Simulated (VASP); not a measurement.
# Mo in VASP: single point with r2SCAN+rVV10

Aim: the single point of Mo with r2SCAN+rVV10.

Program: VASP 6.6.1. These are calculated values, not measurements. Logs are shortened: lines on timing, memory, paths and dates and some standing lists are left out, and cuts for length are marked.

### Step 1. The cell of the first run

The cell holds a slab with vacuum, 4 atoms: a = 3.195 Å, b = 3.195 Å, c = 25.701 Å, α = 90.00°, β = 90.00°, γ = 90.00°.

### Step 2. Single point, r2SCAN+rVV10

Input file POSCAR:

```
Mo
1.0
    3.1945898979      0.0000000000      0.0000000000
    0.0000000000      3.1945898979      0.0000000000
    0.0000000000      0.0000000000     25.7005772250
Mo
4
Direct
    0.5000000000      0.5000000000      0.5744422877
    0.0000000000      0.0000000000      0.6275465512
    0.5000000000      0.5000000000      0.6940925090
    0.0000000000      0.0000000000      0.7444105779
```

Input file INCAR.step1:

```
ALGO = Normal
DIPOL = 0.5 0.5 0.660
EDIFF = 1E-5
ENCUT = 440
GGA = PE
GGA_COMPAT = False
IDIPOL = 3
ISMEAR = 1
LASPH = True
LCHARG = False
LDIPOL = True
LREAL = False
LWAVE = True
NBANDS = 36
NELM = 120
NELMDL = -8
PREC = Accurate
SIGMA = 0.1
```

Input file INCAR.step2:

```
ALGO = Normal
BPARAM = 11.95
CPARAM = 0.0093
DIPOL = 0.5 0.5 0.660
EDIFF = 1E-6
ENCUT = 440
GGA_COMPAT = False
IDIPOL = 3
ISIF = 2
ISMEAR = 1
ISTART = 1
IVDW_NL = 2
LASPH = True
LCHARG = False
LDIPOL = True
LMIXTAU = True
LREAL = False
LUSE_VDW = True
LWAVE = False
METAGGA = R2SCAN
NBANDS = 36
NELM = 120
PREC = Accurate
SIGMA = 0.1
```

Input file KPOINTS:

```
k-points
0
Gamma
  12 12 1
```

Potentials or basis: VASP PAW PBE potentials, release 64 (Mo_sv).

Started as:

```bash
$ cat potpaw_PBE.64/Mo_sv/POTCAR > POTCAR
$ cp INCAR.step1 INCAR
$ mpirun -np 1 vasp_std > vasp.out
$ cp INCAR.step2 INCAR
$ mpirun -np 1 vasp_std > vasp.out
```

OUTCAR:

```text
BPARAM = 11.95
   EDIFF = 1E-6
   ENCUT = 440
   ISIF = 2
   ISMEAR = 1
   ISTART = 1
   IVDW_NL = 2
   LASPH = True
   LREAL = False
   METAGGA = R2SCAN
   NELM = 120
   PREC = Accurate

 ion  position               nearest neighbor table
   1  0.500  0.500  0.574-   2 2.64   2 2.64   2 2.64   2 2.64   3 3.08
   2  0.000  0.000  0.628-   1 2.64   1 2.64   1 2.64   1 2.64   3 2.83   3 2.83   3 2.83   3 2.83
                             4 3.00
   3  0.500  0.500  0.694-   4 2.60   4 2.60   4 2.60   4 2.60   2 2.83   2 2.83   2 2.83   2 2.83
                             1 3.08
   4  0.000  0.000  0.744-   3 2.60   3 2.60   3 2.60   3 2.60   2 3.00

  LATTYP: Found a simple tetragonal cell.
 ALAT       =     3.1945898979
 C/A-ratio  =     8.0450317713

  Lattice vectors:

 A1 = (   3.1945898979,   0.0000000000,   0.0000000000)
 A2 = (   0.0000000000,   3.1945898979,   0.0000000000)
 A3 = (   0.0000000000,   0.0000000000,  25.7005772250)

Analysis of symmetry for initial positions (statically):
=====================================================================
 Subroutine PRICEL returns:
 Original cell was already a primitive cell.

 Routine SETGRP: Setting up the symmetry group for a
 simple tetragonal supercell.

 Subroutine GETGRP returns: Found  8 space group operations
 (whereof  8 operations were pure point group operations)
 out of a pool of 16 trial point group operations.

The static configuration has the point symmetry C_4v.

Analysis of symmetry for dynamics (positions and initial velocities):
=====================================================================
 Subroutine PRICEL returns:
 Original cell was already a primitive cell.

 Routine SETGRP: Setting up the symmetry group for a
 simple tetragonal supercell.

 Subroutine GETGRP returns: Found  8 space group operations
 (whereof  8 operations were pure point group operations)
 out of a pool of 16 trial point group operations.

The dynamic configuration has the point symmetry C_4v.

 Subroutine INISYM returns: Found  8 space group operations
 (whereof  8 operations are pure point group operations),
 and found     1 'primitive' translations

----------------------------------------------------------------------------------------

                                     Primitive cell

  volume of cell :     262.2848

[... 96 lines left out ...]
   IBRION =     -1    ionic relax: 0-MD 1-quasi-New 2-CG
   NFREE  =      0    steps in history (QN), initial steepest desc. (CG)
   ISIF   =      2    stress and relaxation
   ISYM   =      2    0-nonsym 1-usesym 2-fastsym
   POTIM  = 0.5000    time-step for ionic-motion
   TEBEG  =    0.0;   TEEND  =   0.0 temperature during run
   PSTRESS=    0.0 pullay stress
   NELECT =      56.0000    total number of electrons
   NUPDOWN=      -1.0000    fix difference up-down
   EMIN   =  10.00;   EMAX   =-10.00  energy-range for DOS
   EFERMI =   0.00;   METHOD = LEGACY
   ISMEAR =     1;   SIGMA  =   0.10  broadening in eV -4-tet -1-fermi 0-gaus
   EFERMI_NEDOS =   21; number of points for ismear=-14 and -15
   IALGO  =     38    algorithm
   IMIX   =      4    mixing-type and parameters
     AMIX     =   0.40;   BMIX     =  1.00
     AMIX_MAG =   1.60;   BMIX_MAG =  1.00
  volume/ion in A,a.u.               =      65.57       442.50
  Fermi-wavevector in a.u.,A,eV,Ry     =   0.978468  1.849036 13.026203  0.957399
  Thomas-Fermi vector in A             =   2.109245
   LORBIT       =      0    0 simple, 1 ext, 2 COOP (PROOUT), +10 PAW based schemes
   METAGGA = R2SCAN    functional components
   LHFCALC =     F    Hartree Fock is set to
   AEXX    =    0.0000 exact exchange contribution
   IVDW_NL    =     2    kernel type
   BPARAM     =11.9500
   IVDW    =     0    specifies the selected vdW correction
   LEPSILON=     F    determine dielectric tensor
   LRPA    =     F    only Hartree local field effects (RPA)
 non-spin polarized calculation
 Methfessel and Paxton  Order N= 1 SIGMA  =   0.10
  energy-cutoff  :      440.00
  volume of cell :      262.28
 maximum number of plane-waves:      5551
 NGX is ok and might be reduce to    24
   NGX = 11   NGY = 11   NGZ = 87

 number of electron      56.0000018 magnetization

 dipolmoment           0.000000      0.000000      0.003874 electrons x Angstroem

 Free energy of the ion-electron system (eV)
  ---------------------------------------------------
  ext. energy  EPLUGINS =         0.00000000
  ---------------------------------------------------
  free energy    TOTEN  =       -98.63840216 eV

  energy without entropy =      -98.63373404  energy(sigma->0) =      -98.63684612

 E-fermi :   0.0404     XC(G=0):  -4.3410

 val. band max:        0.0359911710   @ k =   0.0000   0.0000   0.0000
 cond. band min:       0.0471152452   @ k =   0.5000   0.0833   0.0000
 fundamental gap:      0.0111240741
 Fermi energy:         0.0404232794

 k-point     1 :       0.0000    0.0000    0.0000
  band No.  band energies     occupation
      1     -62.8073      2.00000
      2     -62.6690      2.00000
      3     -62.3098      2.00000
      4     -62.2365      2.00000
      5     -36.3358      2.00000
      6     -36.3358      2.00000
[... 925 lines left out ...]
     35       2.7436      0.00000
     36       3.0147      0.00000

 [... further k-points ...]

------------------------ aborting loop because EDIFF is reached ----------------------------------------

 vacuum level on the upper side and lower side of the slab       (xc-potential included)         0.101         0.033

  FORCE on cell =-STRESS in cart. coord.  units (eV):
  Direction    XX          YY          ZZ          XY          YZ          ZX
  --------------------------------------------------------------------------------------
  -------------------------------------------------------------------------------------
  Total       -5.5587787     -5.5587787     -1.2018526      0.0000000     -0.0000000      0.0000000
  in kB      -33.9560266    -33.9560266     -7.3415655      0.0000000     -0.0000000      0.0000000
  external PRESSURE =     -25.0845395 kB  Pullay stress =       0.0000000 kB

 VOLUME and BASIS-vectors are now :
 -----------------------------------------------------------------------------
  energy-cutoff  :      440.00
  volume of cell :      262.28
      direct lattice vectors                 reciprocal lattice vectors
     3.194589898  0.000000000  0.000000000     0.313029225  0.000000000  0.000000000
     0.000000000  3.194589898  0.000000000     0.000000000  0.313029225  0.000000000
     0.000000000  0.000000000 25.700577225     0.000000000  0.000000000  0.038909632

 POSITION                                       TOTAL-FORCE (eV/Angst)
 -----------------------------------------------------------------------------------
      1.59729      1.59729     14.76350         0.000000     -0.000000      0.816591
      0.00000      0.00000     16.12831         0.000000      0.000000     -0.760663
      1.59729      1.59729     17.83858         0.000000      0.000000     -0.166682
      0.00000      0.00000     19.13178         0.000000      0.000000      0.110754
 -----------------------------------------------------------------------------------
    total drift:                                0.000000      0.000000      0.001425

  FREE ENERGIE OF THE ION-ELECTRON SYSTEM (eV)
  ---------------------------------------------------
  free  energy   TOTEN  =       -98.6384021577 eV

  energy  without entropy=      -98.6337340416  energy(sigma->0) =      -98.63684612

 vacuum level on the upper side and lower side of the slab         4.009         3.939
```

OUTCAR.step1:

```text
EDIFF = 1E-5
   ENCUT = 440
   GGA = PE
   ISMEAR = 1
   LASPH = True
   LREAL = False
   NELM = 120
   NELMDL = -8
   PREC = Accurate

[... 1172 lines left out ...]
      0.00000      0.00000     19.13178        -0.000000      0.000000      0.322666
 -----------------------------------------------------------------------------------
    total drift:                                0.000000      0.000000      0.001485

  FREE ENERGIE OF THE ION-ELECTRON SYSTEM (eV)
  ---------------------------------------------------
  free  energy   TOTEN  =       -39.6888506009 eV

  energy  without entropy=      -39.6876217993  energy(sigma->0) =      -39.68844100

 vacuum level on the upper side and lower side of the slab         3.939         3.873
```

Run time: 61 min. Hardware: 1 thread of Oxide Virtual Turin-like, shared host; peak memory 0.76 GiB.

What came out:

| Item | Value |
| --- | --- |
| Free energy | -98.6384 eV |
| Largest force | 0.817 eV/Å |
| Band gap on the k mesh | zero (bands 28 and 29 overlap by 1.68 eV) |

Forces on the atoms (eV/Å):
```
Mo   0.000  0.000  0.817
Mo   0.000  0.000 -0.761
Mo   0.000  0.000 -0.167
Mo   0.000  0.000  0.111
```

Caveat: the PAW data sets were made with another functional, which shifts forces and pressure a little.
